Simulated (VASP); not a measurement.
Input of a VASP 6.6.1 run:

Contents of POSCAR:

```
BaTiO3
1.0
    4.0891557400      0.0000000000      0.0000000000
    0.0000000000      4.0891557400      0.0000000000
    0.0000000000      0.0000000000      8.1783114900
Ba Ti O
2 2 6
Direct
    0.0000000000      0.0000000000      0.0000000000
    0.0000000000      0.0000000000      0.5000000000
    0.5000000000      0.5000000000      0.2500000000
    0.5000000000      0.5000000000      0.7500000000
    0.5000000000      0.5000000000      0.0000000000
    0.5000000000      0.5000000000      0.5000000000
    0.0000000000      0.5000000000      0.2500000000
    0.0000000000      0.5000000000      0.7500000000
    0.5000000000      0.0000000000      0.2500000000
    0.5000000000      0.0000000000      0.7500000000
```

INCAR.step1

```
PREC = Accurate
ENCUT = 520
ISMEAR = -1
SIGMA = 0.1
LREAL = F
LASPH = T
NELM = 100
NBANDS = 51
GGA = PE
ALGO = Normal
EDIFF = 1E-4
LWAVE = T
LCHARG = F
```

Contents of INCAR.step2:

```
PREC = Accurate
ENCUT = 520
EDIFF = 1E-6
ISMEAR = -1
SIGMA = 0.1
LREAL = F
LASPH = T
NELM = 100
ALGO = Normal
ISIF = 2
LWAVE = F
LCHARG = F
METAGGA = R2SCAN
LMIXTAU = T
NBANDS = 51
ISTART = 1
```

File KPOINTS:

```
regular mesh
0
Gamma
  6 6 3
```

Potentials or basis: VASP PAW PBE potentials, release 64 (Ba_sv, Ti_sv, O).

Command:

```console
$ cat potpaw_PBE.64/Ba_sv/POTCAR potpaw_PBE.64/Ti_sv/POTCAR potpaw_PBE.64/O/POTCAR > POTCAR
$ cp INCAR.step1 INCAR
$ mpirun -np 1 vasp_std > vasp.out
$ cp INCAR.step2 INCAR
$ mpirun -np 1 vasp_std > vasp.out
```

Q: Predict the band gap on the k mesh.

A: 1.98 eV.

Q: Estimate the pressure.

A: -9.3 GPa.

Caveat: the cell stands under tension; the PAW data sets were made with another functional, which shifts forces and pressure a little; spin-orbit coupling is left out, which moves the levels of the heavy elements. A k mesh can miss the band edges.

Run time: the r2SCAN single point behind this (10 atoms in its input) took 6.8 min of wall time on one MPI rank of Intel Xeon 8481C. The host was shared, so the time is rough.
